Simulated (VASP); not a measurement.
# Cs (P6/mmm) in VASP: further runs, part 2 of 2

VASP 6.6.1. Earlier steps stand in the parts before.

## 3. Single point, PBE

Contents of INCAR:

```
SYSTEM = Cs
ALGO = Normal
EDIFF = 1E-7
ENCUT = 520
GGA = PE
ISIF = 2
ISMEAR = -1
LASPH = .TRUE.
LCHARG = .TRUE.
LELF = .TRUE.
LREAL = .FALSE.
LVHAR = .TRUE.
LWAVE = .FALSE.
NBANDS = 20
NELM = 80
PREC = Accurate
SIGMA = 0.08
```

Contents of KPOINTS:

```
k-points
0
G
  5 5 7
  0 0 0
```

Contents of POSCAR:

```
Cs
1.0
    7.0586359333      0.0000000000      0.0000000000
   -3.5293179666      6.1129580343      0.0000000000
    0.0000000000      0.0000000000      4.2038595878
Cs
3
Direct
    0.0000000000      0.0000000000      0.0000000000
    0.3333333333      0.6666666667      0.5000000000
    0.6666666667      0.3333333333      0.5000000000
```

Potentials or basis: VASP PAW PBE potentials, release 64 (Cs_sv).

Command:

```sh
$ cat potpaw_PBE.64/Cs_sv/POTCAR > POTCAR
$ mpirun -np 1 vasp_std > vasp.out
```

OUTCAR:

```text
SYSTEM = Cs
   EDIFF = 1E-7
   ENCUT = 520
   GGA = PE
   ISIF = 2
   ISMEAR = -1
   LASPH = .TRUE.
   LREAL = .FALSE.
   NELM = 80
   PREC = Accurate

 ion  position               nearest neighbor table
   1  0.000  0.000  0.000-
   2  0.333  0.667  0.500-
   3  0.667  0.333  0.500-

  LATTYP: Found a hexagonal cell.
 ALAT       =     7.0586359333
 C/A-ratio  =     0.5955626027

  Lattice vectors:

 A1 = (   7.0586359333,   0.0000000000,   0.0000000000)
 A2 = (  -3.5293179666,   6.1129580343,   0.0000000000)
 A3 = (   0.0000000000,   0.0000000000,   4.2038595878)

Analysis of symmetry for initial positions (statically):
=====================================================================
 Subroutine PRICEL returns:
 Original cell was already a primitive cell.

 Routine SETGRP: Setting up the symmetry group for a
 hexagonal supercell.

 Subroutine GETGRP returns: Found 24 space group operations
 (whereof 24 operations were pure point group operations)
 out of a pool of 24 trial point group operations.

The static configuration has the point symmetry D_6h.

Analysis of symmetry for dynamics (positions and initial velocities):
=====================================================================
 Subroutine PRICEL returns:
 Original cell was already a primitive cell.

 Routine SETGRP: Setting up the symmetry group for a
 hexagonal supercell.

 Subroutine GETGRP returns: Found 24 space group operations
 (whereof 24 operations were pure point group operations)
 out of a pool of 24 trial point group operations.

The dynamic configuration has the point symmetry D_6h.

 Subroutine INISYM returns: Found 24 space group operations
 (whereof 24 operations are pure point group operations),
[... 105 lines left out ...]
   NUPDOWN=      -1.0000    fix difference up-down
   EMIN   =  10.00;   EMAX   =-10.00  energy-range for DOS
   EFERMI =   0.00;   METHOD = LEGACY
   ISMEAR =    -1;   SIGMA  =   0.08  broadening in eV -4-tet -1-fermi 0-gaus
   EFERMI_NEDOS =   21; number of points for ismear=-14 and -15
   IALGO  =     38    algorithm
   IMIX   =      4    mixing-type and parameters
     AMIX     =   0.40;   BMIX     =  1.00
     AMIX_MAG =   1.60;   BMIX_MAG =  1.00
  volume/ion in A,a.u.               =      60.46       408.03
  Fermi-wavevector in a.u.,A,eV,Ry     =   0.867606  1.639538 10.241655  0.752740
  Thomas-Fermi vector in A             =   1.986164
   LORBIT       =      0    0 simple, 1 ext, 2 COOP (PROOUT), +10 PAW based schemes
   GGA     = PE    functional components
   LHFCALC =     F    Hartree Fock is set to
   AEXX    =    0.0000 exact exchange contribution
   IVDW    =     0    specifies the selected vdW correction
   LEPSILON=     F    determine dielectric tensor
   LRPA    =     F    only Hartree local field effects (RPA)
 non-spin polarized calculation
  energy-cutoff  :      520.00
  volume of cell :      181.39
 maximum number of plane-waves:      4905
 NGX is ok and might be reduce to    54

 number of electron      26.9999996 magnetization

 Free energy of the ion-electron system (eV)
  ---------------------------------------------------
  ext. energy  EPLUGINS =         0.00000000
  ---------------------------------------------------
  free energy    TOTEN  =        -1.38210764 eV

  energy without entropy =       -1.28698805  energy(sigma->0) =       -1.33454785

 E-fermi :   2.6591     XC(G=0):  -7.3403

 val. band max:        2.6512978651   @ k =   0.0000   0.0000   0.4286
 cond. band min:       2.6879870807   @ k =   0.4000   0.0000   0.1429
 fundamental gap:      0.0366892156
 Fermi energy:         2.6590694887

 k-point     1 :       0.0000    0.0000    0.0000
  band No.  band energies     occupation
      1     -21.1643      2.00000
      2     -21.0326      2.00000
      3     -20.9718      2.00000
      4      -8.3191      2.00000
      5      -8.3191      2.00000
      6      -8.0711      2.00000
[... 449 lines left out ...]
     19       4.3948      0.00000
     20       4.7566      0.00000

------------------------ aborting loop because EDIFF is reached ----------------------------------------

  FORCE on cell =-STRESS in cart. coord.  units (eV):
  Direction    XX          YY          ZZ          XY          YZ          ZX
  --------------------------------------------------------------------------------------
  -------------------------------------------------------------------------------------
  Total        3.7196886      3.7196886      3.7359905      0.0000000      0.0000000     -0.0000000
  in kB       32.8546443     32.8546443     32.9986324      0.0000000      0.0000000     -0.0000000
  external PRESSURE =      32.9026403 kB  Pullay stress =       0.0000000 kB

 VOLUME and BASIS-vectors are now :
 -----------------------------------------------------------------------------
  energy-cutoff  :      520.00
  volume of cell :      181.39
      direct lattice vectors                 reciprocal lattice vectors
     7.058635933  0.000000000  0.000000000     0.141670432  0.081793462  0.000000000
    -3.529317967  6.112958034  0.000000000     0.000000000  0.163586924  0.000000000
     0.000000000  0.000000000  4.203859588     0.000000000  0.000000000  0.237876641

 POSITION                                       TOTAL-FORCE (eV/Angst)
 -----------------------------------------------------------------------------------
      0.00000      0.00000      0.00000         0.000000     -0.000000      0.000000
     -0.00000      4.07531      2.10193        -0.000000      0.000000     -0.000000
      3.52932      2.03765      2.10193        -0.000000      0.000000      0.000000
 -----------------------------------------------------------------------------------
    total drift:                                0.000000      0.000000     -0.000000

  FREE ENERGIE OF THE ION-ELECTRON SYSTEM (eV)
  ---------------------------------------------------
  free  energy   TOTEN  =        -1.3821076415 eV

  energy  without entropy=       -1.2869880511  energy(sigma->0) =       -1.33454785
```

OSZICAR:

```text
N       E                     dE             d eps       ncg     rms          rms(c)
DAV:   1     0.188893173728E+03    0.18889E+03   -0.10243E+04   800   0.106E+03
DAV:   2     0.169202273125E+02   -0.17197E+03   -0.16857E+03  1060   0.186E+02
DAV:   3    -0.115664368537E+01   -0.18077E+02   -0.17977E+02   948   0.660E+01
DAV:   4    -0.141812729555E+01   -0.26148E+00   -0.25950E+00  1016   0.958E+00
DAV:   5    -0.142094718796E+01   -0.28199E-02   -0.28166E-02  1048   0.794E-01    0.688E-01
DAV:   6    -0.139051600876E+01    0.30431E-01   -0.35001E-02   956   0.821E-01    0.343E-01
DAV:   7    -0.138157965864E+01    0.89364E-02   -0.36141E-02   916   0.833E-01    0.128E-01
DAV:   8    -0.138210468908E+01   -0.52503E-03   -0.96505E-04  1036   0.176E-01    0.142E-02
DAV:   9    -0.138211383490E+01   -0.91458E-05   -0.65375E-05  1104   0.415E-02    0.872E-03
DAV:  10    -0.138210871733E+01    0.51176E-05   -0.26506E-06  1020   0.905E-03    0.306E-03
DAV:  11    -0.138210705885E+01    0.16585E-05   -0.14501E-06   976   0.655E-03    0.133E-03
DAV:  12    -0.138210735794E+01   -0.29909E-06   -0.11780E-07   808   0.242E-03    0.337E-04
DAV:  13    -0.138210761225E+01   -0.25431E-06   -0.62782E-08   556   0.122E-03    0.272E-04
DAV:  14    -0.138210764148E+01   -0.29227E-07   -0.87426E-09   512   0.791E-04
   1 F= -.13821076E+01 E0= -.13345478E+01  d E =-.951196E-01
```

stdout:

```text
POSCAR found type information on POSCAR Cs
 POSCAR found :  1 types and       3 ions
 scaLAPACK will be used
 LDA part: xc-table for (Slater+PW92), standard interpolation
 POSCAR, INCAR and KPOINTS ok, starting setup
 FFT: planning ... GRIDC
 FFT: planning ... GRID_SOFT
 FFT: planning ... GRID
 WAVECAR not read
 entering main loop
```

Run time: 36 s. Hardware: 1 thread of Intel Xeon 6975P-C (Granite Rapids), shared host; peak memory 0.3 GiB.

Results:

```
Free energy            : -1.3821 eV
Pressure               : 3.3 GPa
Band gap on the k mesh : zero (an odd number of electrons rules out a gap without spin polarisation)
```

Caveat: the cell stands under pressure; spin-orbit coupling is left out, which moves the levels of the heavy elements.

The gap in the log of VASP goes by the Fermi energy; the results here count the filled bands.